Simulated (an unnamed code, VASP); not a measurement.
This is a calculation of MoS2 for the unnamed code.

File input.yaml:

```yaml
crystal:
  lattice:
    - [1.58, 0.9122134253, 6.15]
    - [-1.58, 0.9122134253, 6.15]
    - [0.0, -1.8244268506, 6.15]
  atoms:
    - { symbol: Mo, position: [0.0, 0.0, 0.0] }
    - { symbol: S, position: [0.417, 0.417, 0.417] }
    - { symbol: S, position: [0.25, 0.25, 0.25] }
hamiltonian:
  xc: pbesol
  pseudopotentials: { kind: paw }
kpoints:
  mp_grid: { grid: [10, 10, 10] }
scf:
  occupations: { method: fermi_dirac, width: 0.05 }
output:
  forces: true
  stress: true
  eigenvalues: true
relax:
  f_tol: 0.01
  max_steps: 40
  cell: { stress_tol: 0.05 }
```

Potentials or basis: unnamed-code PAW.

Command:

```sh
$ dft run input.yaml --threads 2 --pin off --max-ram 5632MiB --backend cpu --events-out ev --progress --plain --runs-dir out
```

Q: Set up the same calculation for VASP 6.6.1. Potentials there: VASP PAW PBE potentials, release 64 (Mo_sv, S).

A: As run (the cutoff follows the program's own potentials):

Contents of INCAR:

```
SYSTEM = MoS2
PREC = Accurate
ENCUT = 600
EDIFF = 1E-6
ISMEAR = -1
SIGMA = 0.05
LREAL = .False.
LASPH = .True.
NELM = 80
ALGO = Normal
ISIF = 3
LWAVE = .False.
LCHARG = .False.
GGA = PS
IBRION = 2
NSW = 60
EDIFFG = -0.01
```

Contents of KPOINTS:

```
regular mesh
0
Gamma
  10 10 10
  0 0 0
```

The input POSCAR:

```
MoS2
1.0
    1.5800000000      0.9122134253      6.1500000000
   -1.5800000000      0.9122134253      6.1500000000
    0.0000000000     -1.8244268506      6.1500000000
Mo S
1 2
Direct
    0.0000000000      0.0000000000      0.0000000000
    0.4170000000      0.4170000000      0.4170000000
    0.2500000000      0.2500000000      0.2500000000
```

Potentials or basis: VASP PAW PBE potentials, release 64 (Mo_sv, S).

Command:

```console
$ cat potpaw_PBE.64/Mo_sv/POTCAR potpaw_PBE.64/S/POTCAR > POTCAR
$ mpirun -np 1 vasp_std > vasp.out
```

Both were run:

|  | VASP | unnamed code | unnamed code less VASP |
| --- | --- | --- | --- |
| gap on the k mesh at the Fermi level, each at its own relaxed structure (eV) | 1.03 | 1.02 | -0.008 |
| relaxed volume (Å³/atom) | 17.87 | 17.91 | +0.037 |
| relaxed length of the cell vector where the two differ most in proportion (Å) | 6.528 | 6.536 | +0.0088 |

VASP's potentials were made for PBE, not for PBEsol.

Noted on the unnamed code's run: the plane-wave basis is chosen anew once the cell has moved, so the energies of steps on either side of that aren't comparable.

Run times:

- unnamed code: 35 s of wall time on 2 threads of an AMD EPYC 7R43 (Zen 3), started by `dft run input.yaml --threads 2 --pin off --max-ram 5632MiB --backend cpu --events-out ev --progress --plain --runs-dir out`.

Each run was timed once on a shared host, so it is rough. The unnamed code's time covers its whole relaxation, of 7 steps. The unnamed code was a development build.
